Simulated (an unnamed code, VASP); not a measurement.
# B: VASP beside the unnamed code

```
CELL_PARAMETERS angstrom
4.04201 -1.40615 0.14194
4.04201 1.40615 0.14194
-0.06613 0.00000 1.88323
ATOMIC_POSITIONS crystal
B 0.18334 0.18334 0.50000
B 0.81666 0.81666 0.50000
B 0.00000 0.00000 0.00000
```

Alike in both runs: functional PBE; k mesh 18 × 18 × 24; occupations gaussian, width 0.1 eV; no spin polarisation.

The unnamed code relaxed the structure, and its values are those at the end. VASP's run is a single point on that final structure, the one shown.

```csv
,VASP,unnamed code
version,VASP 6.6.1,unnamed code
potentials or method,"VASP PAW PBE potentials, release 64 (B)","scalar-relativistic, plane waves, PAW"
plane-wave cutoff (eV),520,420
valence electrons in the cell,9,9
```

```csv
,VASP,unnamed code,unnamed code less VASP
gap on the k mesh at the Fermi level (eV),none,none,-
pressure (GPa),0.0,0.0,+0.01
```

A gap of «none» marks a metal or a gap that the smearing closes. The unnamed code's warnings: structure snapped to symmetry.

Time and hardware:

|  | VASP | unnamed code |
| --- | --- | --- |
| wall time | not given | 193 s |
| run on | 1 core | 1 thread |
| processor | Intel Xeon 6975P-C (Granite Rapids) | Intel Xeon at 2.5 GHz (Skylake/Cascade Lake) |
| launch command | `mpirun -np 1 vasp_std > vasp.out` | `dft run input.yaml --threads 1 --pin off --max-ram 2560MiB --backend cpu --events-out ev --progress --plain --runs-dir out` |

Each time is that of a single run on a shared host, so it is rough. The unnamed code's time covers its whole relaxation, of 4 steps. The unnamed code was a development build.
